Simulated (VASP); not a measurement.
# Si: single point with PBE

The system is Si.

```
Si
1.0
     3.95887    0.00000    0.00000
     0.00000    5.59869    0.00000
     0.00000    0.00000    3.82864
Si
4
Direct
  0.00000 0.00184 0.00000
  0.50000 0.24816 0.00000
  0.50000 0.50184 0.50000
  0.00000 0.74816 0.50000
```

| Property | Result |
| --- | --- |
| Program | VASP 6.6.1 |
| Task | single point |
| Functional | PBE |
| Potentials or basis | VASP PAW PBE potentials, release 64 (Si) |
| Cutoff | 500 eV |
| k mesh | 10 × 6 × 10 |
| Occupations | gaussian, width 0.02 eV |
| Spin | no spin polarisation |
| Dipole correction | no |
| Further INCAR settings | ALGO = Normal; EDIFF = 1e-06; NBANDS = 16 |

```
Pressure               : -3.0 GPa
Band gap on the k mesh : 0.45 eV
```

Forces in eV/Å, atoms in the order of the input:
```
Si   0.000 -0.002  0.000
Si   0.000  0.002  0.000
Si   0.000 -0.002  0.000
Si   0.000  0.002  0.000
```

Stress tensor (GPa, compression positive):
```
-4.89  0.00  0.00
 0.00 -4.17  0.00
 0.00  0.00 -0.04
```

Levels at points of the mesh, in eV from the valence-band top:
```
           k point  band 6  band 7  band 8  band 9  band 10  band 11
(0.00, 0.00, 0.00)   -0.27   -0.27    0.00    0.49     0.96     2.13
(0.50, 0.00, 0.00)   -3.79   -1.22   -1.22    2.51     2.51     4.60
(0.00, 0.50, 0.00)   -2.08   -1.70   -1.70    1.08     1.08     2.96
(0.50, 0.50, 0.00)   -1.36   -1.11   -1.11    1.29     1.29     3.15
(0.00, 0.00, 0.50)   -3.74   -1.48   -1.48    2.15     2.15     4.39
(0.50, 0.00, 0.50)   -2.92   -2.92   -2.92    0.60     0.60     0.60
(0.00, 0.50, 0.50)   -1.44   -1.37   -1.37    0.99     0.99     3.10
(0.50, 0.50, 0.50)   -3.79   -3.79   -3.79    3.97     3.97     3.97
```

Wall time 3.8 min on 1 thread of Intel(R) Xeon(R) Processor (Emerald Rapids), on a shared host, peak memory 0.26 GiB.

Caveat: the cell stands under tension. A k mesh can miss the band edges.
